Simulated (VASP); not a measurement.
Write the native input for VASP 6.6.1 that does the following.

| Property | Result |
| --- | --- |
| Task | single point |
| Functional | LDA |
| Potentials or basis | VASP PAW LDA potentials, release 64 (N) |
| Cutoff | 520 eV |
| k mesh | 1 × 1 × 1 |
| Occupations | gaussian, width 0.005 eV |
| Spin | collinear spin, ferromagnetic start |
| Starting moments | [3.1] μB |
| Dipole correction | no |
| Further INCAR settings | ALGO = Normal; EDIFF = 1e-06; NBANDS = 12; NELMDL = -8 |

The structure of N lies in POSCAR:

```
N
1.0
   10.5000000000      0.0000000000      0.0000000000
    0.0000000000     11.0000000000      0.0000000000
    0.0000000000      0.0000000000     11.5000000000
N
1
Direct
    0.5000000000      0.5045454500      0.5000000000
```

These files were run (other wordings do the same):

INCAR

```
SYSTEM = N
PREC = Accurate
ENCUT = 520
EDIFF = 1E-6
ISMEAR = 0
SIGMA = 0.005
LREAL = .FALSE.
LASPH = .TRUE.
NELM = 200
ALGO = Normal
ISIF = 2
LWAVE = .FALSE.
LCHARG = .TRUE.
ISPIN = 2
MAGMOM = 3.1
LORBIT = 11
LELF = .TRUE.
LVHAR = .TRUE.
NBANDS = 12
GGA_COMPAT = .FALSE.
NELMDL = -8
```

KPOINTS

```
regular mesh
0
G
  1 1 1
  0 0 0
```

Potentials or basis: VASP PAW LDA potentials, release 64 (N).

The run is started by

```console
$ cat potpaw_LDA.64/N/POTCAR > POTCAR
$ mpirun -np 1 vasp_gam > vasp.out
```

Results of the run:

- Gap between the frontier levels: 3.88 eV
- Net moment: 3.00 μB per cell
- Site moments: N +1.93 μB
- Valence electrons inside the program's atomic spheres: N 3.24

Wall time 2.6 min on 1 thread of Intel(R) Xeon(R) Processor (Emerald Rapids), with other jobs on the host, peak memory 0.76 GiB.
